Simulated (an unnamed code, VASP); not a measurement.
One calculation of MoS2, two programs

File INCAR:

```
SYSTEM = MoS2
ALGO     = Normal         ! electronic algorithm
DIPOL    = 0.5 0.5 0.372
EDIFF    = 1E-6           ! SCF threshold, eV
ENCUT    = 400            ! plane-wave cutoff, eV
GGA      = PS             ! functional
GGA_COMPAT= .FALSE.      
IDIPOL   = 3            
ISIF     = 2              ! what is computed and relaxed
ISMEAR   = 0              ! smearing method
LASPH    = .TRUE.         ! aspherical terms in the spheres
LCHARG   = .FALSE.        ! write CHGCAR
LDIPOL   = .TRUE.       
LREAL    = .FALSE.        ! projectors in reciprocal space
LWAVE    = .FALSE.        ! write WAVECAR
NBANDS   = 20             ! bands
NELM     = 120            ! most SCF steps
NELMDL   = -8           
PREC     = Accurate       ! precision mode
SIGMA    = 0.04           ! smearing width, eV
```

Contents of KPOINTS:

```
k-points
0
G
  12 12 1
  0 0 0
```

The input POSCAR:

```
MoS2
1.0
    3.1717863436      0.0000000000      0.0000000000
   -1.5858931718      2.7468475489      0.0000000000
    0.0000000000      0.0000000000     24.9200000000
S Mo
2 1
Direct
    0.6666666667      0.3333333333      0.3101691279
    0.6666666667      0.3333333333      0.4344414898
    0.3333333333      0.6666666667      0.3722758817
```

Input for the unnamed code:

```yaml
crystal:
  lattice:
    - [3.1717863436, 0.0, 0.0]
    - [-1.5858931718, 2.7468475489, 0.0]
    - [0.0, 0.0, 24.92]
  atoms:
    - { symbol: S, position: [0.6666666667, 0.3333333333, 0.3101691279] }
    - { symbol: Mo, position: [0.3333333333, 0.6666666667, 0.3722758817] }
    - { symbol: S, position: [0.6666666667, 0.3333333333, 0.4344414898] }
basis:
  ecutwfc: 420
kpoints:
  mp_grid: { grid: [12, 12, 1] }
hamiltonian:
  xc: pbesol
  pseudopotentials: { kind: paw, paw: { folder: soft_1 } }
scf:
  occupations: { method: gaussian, width: 0.04 }
  n_extra_bands: 7
  max_iter: 160
output:
  forces: true
  eigenvalues: true
  write_density: true
  write_potential: true
  elf: true
  volumetric_format: npy
efield:
  axis: 3
  dipole_correction: true
```

Alike in both runs: task single point; functional PBEsol; k mesh 12 × 12 × 1; occupations gaussian, width 0.04 eV; no spin polarisation.

|  | VASP | unnamed code |
| --- | --- | --- |
| version | VASP 6.6.1 | unnamed code |
| potentials or method | VASP PAW PBE potentials, release 64 (S, Mo_sv), cutoff 400 eV | scalar-relativistic, plane waves, PAW |
| valence electrons in the cell | 26 | 26 |

|  | VASP | unnamed code | unnamed code less VASP |
| --- | --- | --- | --- |
| gap on the k mesh at the Fermi level (eV) | 1.64 | 1.63 | -0.012 |
| least direct gap on the mesh (eV) | 1.70 | 1.69 | -0.004 |
| rms of the force components (eV/Å) | 0.010 | 0.011 | +0.0007 |

VASP's potentials were made for PBE, not for PBEsol, and the unnamed code warns of the same on its side. The unnamed code's warnings: xc potential rough in thin density.

Time and hardware:

|  | unnamed code | VASP |
| --- | --- | --- |
| wall time | 4.7 s | not given |
| run on | 2 threads | 1 core |
| processor | AMD EPYC 7R43 (Zen 3) | Intel Xeon 8259CL |
| launch command | `dft run input.yaml --threads 2 --pin off --max-ram 5120MiB --backend cpu --events-out ev --progress --plain --runs-dir out` | `mpirun -np 1 vasp_std > vasp.out` |

Each time is that of a single run on a host shared with other jobs, which can slow it. A time includes anything else that the run computed. The unnamed code was a development build.
